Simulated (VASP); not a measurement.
Zr:

```
Zr
1.0
     3.23200    0.00000    0.00000
    -1.61600    2.79899    0.00000
     0.00000    0.00000    5.14700
Zr
2
Direct
  0.33333 0.66667 0.25000
  0.66667 0.33333 0.75000
```

* Program: VASP 6.6.1
* Task: relaxation of cell and atoms
* Functional: LDA
* Potentials or basis: VASP PAW LDA potentials, release 64 (Zr_sv)
* Cutoff: 500 eV
* k mesh: 8 × 8 × 5
* Occupations: gaussian, width 0.1 eV
* Spin: no spin polarisation

At the start: pressure -5.9 GPa; volume 23.28 Å³/atom.

Question: Where does the relaxation end?

Answer: Over 7 steps the energy falls by 28.8 meV/atom and the volume is 21.82 Å³/atom (-6.3 %); space group P6_3/mmc (No. 194, to 0.1 Å) before and after.

The path:
| step | energy change (eV) | largest force (eV/Å) | pressure (GPa) | volume (Å³) |
| --- | --- | --- | --- | --- |
| 1 | 0.0000 | 0.0000 | -5.86 | 46.56 |
| 2 | 0.0011 | 0.0000 | 7.17 | 41.06 |
| 3 | -0.0548 | 0.0000 | 0.01 | 43.73 |
| 4 | -0.0548 | 0.0000 | 0.14 | 43.68 |
| 5 | -0.0568 | 0.0000 | 0.09 | 43.66 |
| 6 | -0.0575 | 0.0000 | 0.04 | 43.65 |
| 7 | -0.0575 | 0.0000 | 0.04 | 43.64 |

Final structure:
```
Zr
1.0
     3.13824    0.00000    0.00000
    -1.56912    2.71780    0.00000
     0.00000    0.00000    5.11717
Zr
2
Direct
  0.33333 0.66667 0.25000
  0.66667 0.33333 0.75000
```

Timing: the LDA cell relaxation behind this (2 atoms in its input) took 64 s of wall time on one MPI rank of Intel Xeon 8481C. Launch command: `mpirun -np 1 vasp_std > vasp.out`. The host was shared with other jobs, which can slow a run.
